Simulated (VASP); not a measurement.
# Mg5ZnS6 (P1) in VASP: relaxation of cell and atoms with PBE

Aim: the relaxation of cell and atoms of Mg5ZnS6 with PBE.

Everything below comes from runs of VASP 6.6.1. Logs are shortened: lines on timing, memory, paths and dates and some standing lists are left out, and cuts for length are marked.

## (1) The cell of the first run

The typed cell holds 12 atoms: a = 6.426 Å, b = 6.947 Å, c = 6.858 Å, α = 118.12°, β = 88.60°, γ = 91.62°.

## (2) Relaxation of cell and atoms, PBE

The input, INCAR:

```
ALGO     = Normal         # electronic algorithm
EDIFF    = 1E-7           # SCF threshold, eV
EDIFFG   = -0.025         # ionic threshold
ENCUT    = 600            # plane-wave cutoff, eV
GGA      = PE             # functional
IBRION   = 2              # ionic algorithm
ISIF     = 3              # what is computed and relaxed
ISMEAR   = 0              # smearing method
LASPH    = True           # aspherical terms in the spheres
LCHARG   = False          # write CHGCAR
LREAL    = False          # projectors in reciprocal space
LWAVE    = False          # write WAVECAR
NELM     = 60             # most SCF steps
NSW      = 80             # ionic steps
PREC     = Accurate       # precision mode
SIGMA    = 0.1            # smearing width, eV
```

The input, KPOINTS:

```
k-points
0
Gamma
  2 3 3
```

The input, POSCAR:

```
Mg5ZnS6
1.0
   -0.0917200331      0.0375351810      6.4250664064
    6.9446045621      0.1391244762     -0.0986610756
   -3.3518169504      5.9830256090      0.0842969272
Mg Zn S
5 1 6
Direct
    0.0276820677     -0.0140629041      0.6959829011
    0.0019470907      0.6404240863     -0.0396850932
    0.0352197819      0.3498229779      0.3379466082
    0.5195139943      0.3213744972      0.7010537133
    0.4987942977      0.6924072493      0.3011998274
    0.5105208262      0.0328507161      0.0225546580
    0.3669956118     -0.0056059235      0.6436558004
    0.4051305542      0.6953947986      0.0281586032
    0.3877853874      0.3170112277      0.2856137097
    0.8670528849      0.3230030809      0.6914641618
    0.8217712396      0.0017587399      0.0292575976
    0.8675842637      0.6456214536      0.3027975124
```

Potentials or basis: VASP PAW PBE potentials, release 64 (Mg, Zn, S).

Run with:

```bash
$ cat potpaw_PBE.64/Mg/POTCAR potpaw_PBE.64/Zn/POTCAR potpaw_PBE.64/S/POTCAR > POTCAR
$ mpirun -np 1 vasp_std > vasp.out
```

OUTCAR:

```text
EDIFF = 1E-7
   EDIFFG = -0.025
   ENCUT = 600
   GGA = PE
   IBRION = 2
   ISIF = 3
   ISMEAR = 0
   LASPH = True
   LREAL = False
   NELM = 60
   NSW = 80
   PREC = Accurate

 ion  position               nearest neighbor table
   1  0.028  0.986  0.696-   7 2.20  11 2.57  10 2.60  12 2.81   2 3.62
   2  0.002  0.640  0.960-  10 2.27  12 2.47  11 2.62   8 2.63   1 3.62
   3  0.035  0.350  0.338-   9 2.29  12 2.46  11 2.71  10 2.71
   4  0.520  0.321  0.701-  10 2.23   7 2.31   8 2.62   9 2.98
   5  0.499  0.692  0.301-   8 1.99  12 2.40   7 2.45   9 2.64
   6  0.511  0.033  0.023-  11 2.02   9 2.11   8 2.44   7 2.67
   7  0.367  0.994  0.644-   1 2.20   4 2.31   5 2.45   6 2.67
   8  0.405  0.695  0.028-   5 1.99   6 2.44   4 2.62   2 2.63
   9  0.388  0.317  0.286-   6 2.11   3 2.29   5 2.64   4 2.98
  10  0.867  0.323  0.691-   4 2.23   2 2.27   1 2.60   3 2.71
  11  0.822  0.002  0.029-   6 2.02   1 2.57   2 2.62   3 2.71
  12  0.868  0.646  0.303-   5 2.40   3 2.46   2 2.47   1 2.81

  LATTYP: Found a triclinic cell.
 ALAT       =     6.9466986513
 B/A-ratio  =     1.7045000517
 C/A-ratio  =     2.2397547157
 COS(alpha) =     0.0005277737
 COS(beta)  =     0.4657684818
 COS(gamma) =     0.8596554562

  Lattice vectors:

 A1 = (  -6.9446045621,  -0.1391244762,   0.0986610756)
 A2 = ( -10.2964215125,   5.8439011328,   0.1829580028)
 A3 = (  -7.0938551903, -12.2818353514,  -6.3963381096)

Analysis of symmetry for initial positions (statically):
=====================================================================
 Subroutine PRICEL returns:
 Original cell was already a primitive cell.

 Routine SETGRP: Setting up the symmetry group for a
 triclinic supercell.

 Subroutine GETGRP returns: Found  1 space group operations
 (whereof  1 operations were pure point group operations)
 out of a pool of  2 trial point group operations.

The static configuration has the point symmetry C_1 .

Analysis of symmetry for dynamics (positions and initial velocities):
=====================================================================
 Subroutine PRICEL returns:
 Original cell was already a primitive cell.

 Routine SETGRP: Setting up the symmetry group for a
 triclinic supercell.

 Subroutine GETGRP returns: Found  1 space group operations
 (whereof  1 operations were pure point group operations)
 out of a pool of  2 trial point group operations.

The dynamic configuration has the point symmetry C_1 .

 Subroutine INISYM returns: Found  1 space group operations
 (whereof  1 operations are pure point group operations),
 and found     1 'primitive' translations

[... 106 lines left out ...]
   ISYM   =      2    0-nonsym 1-usesym 2-fastsym
   POTIM  = 0.5000    time-step for ionic-motion
   TEBEG  =    0.0;   TEEND  =   0.0 temperature during run
   PSTRESS=    0.0 pullay stress
   NELECT =      58.0000    total number of electrons
   NUPDOWN=      -1.0000    fix difference up-down
   EMIN   =  10.00;   EMAX   =-10.00  energy-range for DOS
   EFERMI =   0.00;   METHOD = LEGACY
   ISMEAR =     0;   SIGMA  =   0.10  broadening in eV -4-tet -1-fermi 0-gaus
   EFERMI_NEDOS =   21; number of points for ismear=-14 and -15
   IALGO  =     38    algorithm
   IMIX   =      4    mixing-type and parameters
     AMIX     =   0.40;   BMIX     =  1.00
     AMIX_MAG =   1.60;   BMIX_MAG =  1.00
  volume/ion in A,a.u.               =      22.49       151.78
  Fermi-wavevector in a.u.,A,eV,Ry     =   0.980591  1.853048 13.082800  0.961559
  Thomas-Fermi vector in A             =   2.111533
   LORBIT       =      0    0 simple, 1 ext, 2 COOP (PROOUT), +10 PAW based schemes
   GGA     = PE    functional components
   LHFCALC =     F    Hartree Fock is set to
   AEXX    =    0.0000 exact exchange contribution
   IVDW    =     0    specifies the selected vdW correction
   LEPSILON=     F    determine dielectric tensor
   LRPA    =     F    only Hartree local field effects (RPA)
 conjugate gradient relaxation of ions
 non-spin polarized calculation
 Gauss-broadening in eV      SIGMA  =   0.10
  energy-cutoff  :      600.00
  volume of cell :      269.89
 maximum number of plane-waves:      9028
 NGX is ok and might be reduce to    54

--------------------------------------- Ionic step        1  -------------------------------------------

 number of electron      58.0000002 magnetization

 Free energy of the ion-electron system (eV)
  ---------------------------------------------------
  ext. energy  EPLUGINS =         0.00000000
  ---------------------------------------------------
  free energy    TOTEN  =       -45.34401802 eV

  energy without entropy =      -45.34401802  energy(sigma->0) =      -45.34401802

------------------------ aborting loop because EDIFF is reached ----------------------------------------

  FORCE on cell =-STRESS in cart. coord.  units (eV):
  Direction    XX          YY          ZZ          XY          YZ          ZX
  --------------------------------------------------------------------------------------
  -------------------------------------------------------------------------------------
  Total        3.8459274      7.0254861     16.9731716     -2.2281984      0.9482801     -1.2219955
  in kB       22.8308918     41.7059648    100.7592195    -13.2274354      5.6293520     -7.2542313
  external PRESSURE =      55.0986920 kB  Pullay stress =       0.0000000 kB
[... 119 lines left out ...]
  FREE ENERGIE OF THE ION-ELECTRON SYSTEM (eV)
  ---------------------------------------------------
  free  energy   TOTEN  =       -48.0144809437 eV

  energy  without entropy=      -48.0144809437  energy(sigma->0) =      -48.01448094

[... ionic steps 4 to 22 ...]

--------------------------------------- Ionic step       23  -------------------------------------------

 number of electron      58.0000002 magnetization

------------------------ aborting loop because EDIFF is reached ----------------------------------------
[... 87 lines left out ...]
--------------------------------------- Ionic step       25  -------------------------------------------

 number of electron      58.0000001 magnetization

 Free energy of the ion-electron system (eV)
  ---------------------------------------------------
  ext. energy  EPLUGINS =         0.00000000
  ---------------------------------------------------
  free energy    TOTEN  =       -49.23651742 eV

  energy without entropy =      -49.23651742  energy(sigma->0) =      -49.23651742

 E-fermi :   1.6558     XC(G=0):  -8.4950

 val. band max:        1.1840801835   @ k =   0.0000   0.0000   0.0000
 cond. band min:       4.3177758657   @ k =   0.0000   0.0000   0.0000
 fundamental gap:      3.1336956822
 Fermi energy:         1.6558494320

 k-point     1 :       0.0000    0.0000    0.0000
  band No.  band energies     occupation
      1     -10.4099      2.00000
      2      -9.6760      2.00000
      3      -9.5760      2.00000
      4      -9.5739      2.00000
      5      -9.5421      2.00000
      6      -9.4489      2.00000
[... 418 lines left out ...]
  FREE ENERGIE OF THE ION-ELECTRON SYSTEM (eV)
  ---------------------------------------------------
  free  energy   TOTEN  =       -49.2365174213 eV

  energy  without entropy=      -49.2365174213  energy(sigma->0) =      -49.23651742

 reached required accuracy - stopping structural energy minimisation
```

OSZICAR:

```text
N       E                     dE             d eps       ncg     rms          rms(c)
DAV:   1     0.370969670022E+03    0.37097E+03   -0.25123E+04   720   0.156E+03
DAV:   2    -0.382439951752E+01   -0.37479E+03   -0.36361E+03   924   0.289E+02
DAV:   3    -0.479692254501E+02   -0.44145E+02   -0.43968E+02   816   0.102E+02
[... 286 lines left out ...]
DAV:   4    -0.492365217850E+02    0.91690E-04   -0.24223E-04   856   0.715E-02    0.423E-02
DAV:   5    -0.492365193923E+02    0.23927E-05   -0.41799E-05   864   0.379E-02    0.138E-02
DAV:   6    -0.492365180815E+02    0.13108E-05   -0.36744E-06   912   0.116E-02    0.981E-03
DAV:   7    -0.492365174954E+02    0.58609E-06   -0.98123E-07   968   0.899E-03    0.346E-03
DAV:   8    -0.492365174213E+02    0.74161E-07   -0.37296E-07   712   0.404E-03
  25 F= -.49236517E+02 E0= -.49236517E+02  d E =-.546705E-03
```

CONTCAR:

```text
Mg5ZnS6
   1.00000000000000
     0.0035964227581244   -0.0066254342119889    6.4676487886302159
     6.9625651431434461    0.0056546992670708   -0.0021186451030902
    -3.4739983447142948    6.0174431152582342    0.0005636556067568
  Mg              Zn              S
     5     1     6
Direct
     0.0030486017253770    0.9999666548946492    0.6699588871235793
     0.0025029491353973    0.6688533206972863    0.0004786258135366
     0.0019806211174239    0.3293844463941780    0.3302721131435526
     0.5025843983495668    0.3348430498852961    0.6665088555105665
     0.5026005700263847    0.6669289807102472    0.3335790144893922
     0.5047218152046781    0.0002454313034179    0.9992062623759521
     0.3852079183569775    0.0010182263168809    0.6761768951636227
     0.3845983537370117    0.6773477573649068    0.9999481513962133
     0.3841372475928285    0.3232816558530364    0.3223179340209502
     0.8837628808032129    0.3328812596088462    0.6669575634748229
     0.8708557079679522    0.9989610774982859    0.0001362359270833
     0.8839969360831844    0.6662881393729598    0.3344594614607191

  0.00000000E+00  0.00000000E+00  0.00000000E+00
  0.00000000E+00  0.00000000E+00  0.00000000E+00
  0.00000000E+00  0.00000000E+00  0.00000000E+00
  0.00000000E+00  0.00000000E+00  0.00000000E+00
  0.00000000E+00  0.00000000E+00  0.00000000E+00
  0.00000000E+00  0.00000000E+00  0.00000000E+00
  0.00000000E+00  0.00000000E+00  0.00000000E+00
  0.00000000E+00  0.00000000E+00  0.00000000E+00
  0.00000000E+00  0.00000000E+00  0.00000000E+00
  0.00000000E+00  0.00000000E+00  0.00000000E+00
  0.00000000E+00  0.00000000E+00  0.00000000E+00
  0.00000000E+00  0.00000000E+00  0.00000000E+00
```

Wall time 32 min (1 thread of Oxide Virtual Turin-like, shared host); peak memory 0.49 GiB.

Results:

| Item | Value |
| --- | --- |
| Free energy | -49.2365 eV |
| Relaxed volume | 22.59 Å³/atom |
| Relaxed cell | a = 6.468 Å, b = 6.963 Å, c = 6.948 Å, α = 119.95°, β = 90.06°, γ = 89.99° |
| Space group after relaxing (to 0.1 Å) | P31m (No. 157) |
| Energy gained by relaxing | 324.4 meV/atom |
| Ionic steps | 25 |
| Pressure after relaxing | 0.0 GPa |
| Largest force after relaxing | 0.023 eV/Å |
| Band gap on the k mesh | 3.13 eV |

Forces in eV/Å, atoms in the order of the input:
```
Mg  -0.006  0.004 -0.015
Mg   0.006  0.001 -0.012
Mg   0.011  0.001 -0.003
Mg  -0.023  0.001  0.002
Mg   0.002 -0.003  0.006
Zn  -0.008  0.013 -0.004
S   -0.004 -0.004 -0.010
S    0.004 -0.005  0.001
S    0.005  0.003  0.010
S   -0.001  0.009  0.015
S    0.008 -0.004  0.001
S    0.004 -0.016  0.009
```

Step by step:
```
step  energy change (eV)  largest force (eV/Å)  pressure (GPa)  volume (Å³)
   1              0.0000                7.1688            5.51       269.89
   2             -2.5611                0.9940           -4.19       301.00
   3             -2.6705                1.0175           -2.90       292.09
   4             -2.6747                1.0014           -3.15       293.53
   5             -3.3020                0.8654           -1.00       277.44
   6             -3.4758                0.9188            1.60       264.32
   7             -3.6840                0.6955            0.66       267.51
   8             -3.7048                0.5632            0.38       268.87
   9             -3.7911                0.3170           -0.32       272.02
  10             -3.8149                0.3022           -0.86       274.76
  11             -3.8523                0.2262            0.26       269.55
  12             -3.8528                0.2312            0.40       268.93
  13             -3.8717                0.1382            0.16       270.04
  14             -3.8761                0.1518           -0.02       270.90
  15             -3.8825                0.0847           -0.07       271.15
  16             -3.8830                0.0852           -0.09       271.24
  17             -3.8864                0.0595            0.08       270.45
  18             -3.8868                0.0752            0.17       270.08
  19             -3.8889                0.0592           -0.07       271.24
  20             -3.8889                0.0584           -0.09       271.32
  21             -3.8906                0.0434           -0.02       270.98
  22             -3.8908                0.0502            0.02       270.79
  23             -3.8919                0.0358            0.03       270.77
  24             -3.8920                0.0391            0.03       270.76
  25             -3.8925                0.0230           -0.04       271.10
```

Final structure:
```
Mg Zn S
1.0
     0.00360   -0.00663    6.46765
     6.96257    0.00565   -0.00212
    -3.47400    6.01744    0.00056
Mg Zn S
5 1 6
Direct
  0.00305 0.99997 0.66996
  0.00250 0.66885 0.00048
  0.00198 0.32938 0.33027
  0.50258 0.33484 0.66651
  0.50260 0.66693 0.33358
  0.50472 0.00025 0.99921
  0.38521 0.00102 0.67618
  0.38460 0.67735 0.99995
  0.38414 0.32328 0.32232
  0.88376 0.33288 0.66696
  0.87086 0.99896 0.00014
  0.88400 0.66629 0.33446
```

Caveat: the k points lie up to 0.49 Å⁻¹ apart in the final cell.
